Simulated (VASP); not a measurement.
Write the native input for VASP 6.6.1 that does the following.

```
Task                   : single point
Functional             : PBE
Potentials or basis    : VASP PAW PBE potentials, release 64 (Na_pv, Y_sv)
Cutoff                 : 520 eV
k mesh                 : 8 × 14 × 8
Occupations            : gaussian, width 0.1 eV
Spin                   : no spin polarisation
Dipole correction      : no
Further INCAR settings : ALGO = Fast; EDIFF = 1e-06; NBANDS = 26
```

The structure of NaY lies in POSCAR:

```
NaY
1.0
    5.9748068129      0.0000000000      0.0000000000
    0.0000000000      3.3560063205      0.0000000000
    0.0000000000      0.0000000000      6.7153567042
Na Y
2 2
Direct
    0.7500000000      0.0000000000      0.6417091910
    0.2500000000      0.0000000000      0.3582908090
    0.7500000000      0.5000000000      0.1283316395
    0.2500000000      0.5000000000      0.8716683605
```

These files were run (other wordings do the same):

INCAR

```
SYSTEM = NaY
  PREC = Accurate
  ENCUT = 520
  EDIFF = 1E-6
  ISMEAR = 0
  SIGMA = 0.1
  LREAL = .FALSE.
  LASPH = .TRUE.
  NELM = 80
  ALGO = Fast
  ISIF = 2
  LWAVE = .FALSE.
  LCHARG = .FALSE.
  GGA = PE
  NBANDS = 26
```

KPOINTS

```
Automatic mesh
0
G
  8 14 8
  0 0 0
```

Potentials or basis: VASP PAW PBE potentials, release 64 (Na_pv, Y_sv).

The run is started by

```console
$ cat potpaw_PBE.64/Na_pv/POTCAR potpaw_PBE.64/Y_sv/POTCAR > POTCAR
$ mpirun -np 1 vasp_std > vasp.out
```

Results of the run:

- Pressure: 0.0 GPa
- Largest force: 0.003 eV/Å
- Band gap on the k mesh: zero (bands 18 and 19 overlap by 0.36 eV)

It took 45 min on 1 thread of Intel Xeon 8259CL (shared host), peak memory 0.73 GiB.
